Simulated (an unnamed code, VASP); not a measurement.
ZnCu2: VASP beside the unnamed code

```xyz
3
Lattice="2.6277 -0.0193 0.0619 -1.3306 2.3059 -0.0213 0.1507 0.0272 6.5104" Properties=species:S:1:pos:R:3 pbc="T T T"
Zn    1.1869    2.2835    0.2346
Cu    0.0995    1.6893    4.4279
Cu    1.3466    0.7481    2.2265
```

Alike in both runs: task single point; functional LDA; k mesh 9 × 8 × 3; no spin polarisation.

|  | VASP | unnamed code |
| --- | --- | --- |
| version | VASP 6.6.1 | unnamed code |
| potentials or method | VASP PAW LDA potentials, release 64 (Zn, Cu), cutoff 520 eV | plane waves, PAW |
| occupations | methfessel-paxton of order 1, width 0.1 eV | cold |
| valence electrons in the cell | 34 | 50 |

The unnamed code gave:

| Quantity | Value |
| --- | --- |
| pressure (GPa) | -13.6 |
| traceless stress, the component that is largest in VASP (GPa) | -1.75 |
| rms of the force components (eV/Å) | 0.397 |

Which values does VASP return?

Pressure (GPa): -12.7; traceless stress, the component that is largest in VASP (GPa): -1.67; rms of the force components (eV/Å): 0.408.

LDA's correlation is that of Perdew and Zunger in VASP and of Perdew and Wang (1992) in the unnamed code. Atom by atom the forces differ by 0.011 eV/Å (rms over components). VASP's potentials hold 34 valence electrons a cell and the unnamed code's 50, so a difference there can come from the potentials and not from the codes. The unnamed code's warnings: stress scf threshold loose.

Time and hardware:

|  | VASP | unnamed code |
| --- | --- | --- |
| wall time | not given | 23 s |
| run on | 1 core | 1 thread |
| processor | Intel Xeon 8259CL | Intel Xeon 6975P-C (Granite Rapids) |
| launch command | `mpirun -np 1 vasp_std > vasp.out` | not recorded |

Each time is that of a single run on a host shared with other jobs, which can slow it. A time includes anything else that the run computed. The unnamed code was a development build. These times show the scale of the cost.
